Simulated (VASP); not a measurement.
Wanted: the native input for a VASP 6.6.1 run.

| Item | Value |
| --- | --- |
| Task | single point |
| Functional | PBE |
| Dispersion | D3(BJ) |
| Potentials or basis | VASP PAW PBE potentials, release 64 (Si, Ge_d) |
| Cutoff | 410 eV |
| k mesh | 9 × 9 × 1 |
| Occupations | gaussian, width 0.1 eV |
| Spin | no spin polarisation |
| Dipole correction | yes |
| Further INCAR settings | ALGO = Normal; EDIFF = 1e-06; NBANDS = 16; NELMDL = -8 |

The structure of SiGe lies in POSCAR:

```
SiGe
1.0
    3.9205603917      0.0000000000      0.0000000000
   -1.9602801958      3.3953048963      0.0000000000
    0.0000000000      0.0000000000     17.5882210119
Si Ge
1 1
Direct
    0.3333333333      0.6666666667      0.2608689650
    0.6666666667      0.3333333333      0.2274249338
```

The input as run:

INCAR

```
SYSTEM = SiGe
PREC = Accurate ; ENCUT = 410
EDIFF = 1E-6 ; ISMEAR = 0
SIGMA = 0.1 ; LREAL = .False.
LASPH = .True. ; NELM = 120
ALGO = Normal ; ISIF = 2
LWAVE = .False. ; LCHARG = .False.
LDIPOL = .True. ; IDIPOL = 3
DIPOL = 0.5 0.5 0.244 ; GGA = PE
IVDW = 12 ; NBANDS = 16
GGA_COMPAT = .False. ; NELMDL = -8
```

KPOINTS

```
Automatic mesh
0
Gamma
  9 9 1
  0 0 0
```

Potentials or basis: VASP PAW PBE potentials, release 64 (Si, Ge_d).

Run with:

```console
$ cat potpaw_PBE.64/Si/POTCAR potpaw_PBE.64/Ge_d/POTCAR > POTCAR
$ mpirun -np 1 vasp_std > vasp.out
```

Results of the run:

```json
{
  "Largest force": "0.007 eV/Å",
  "Band gap on the k mesh": "0.01 eV",
  "Dispersion energy per atom": "-0.173 eV"
}
```

Caveat: semilocal functionals underestimate gaps, and a narrow one can read as zero.

Run time: 60 s on 1 thread of Intel Xeon 8481C, with other jobs on the host, peak memory 0.3 GiB.
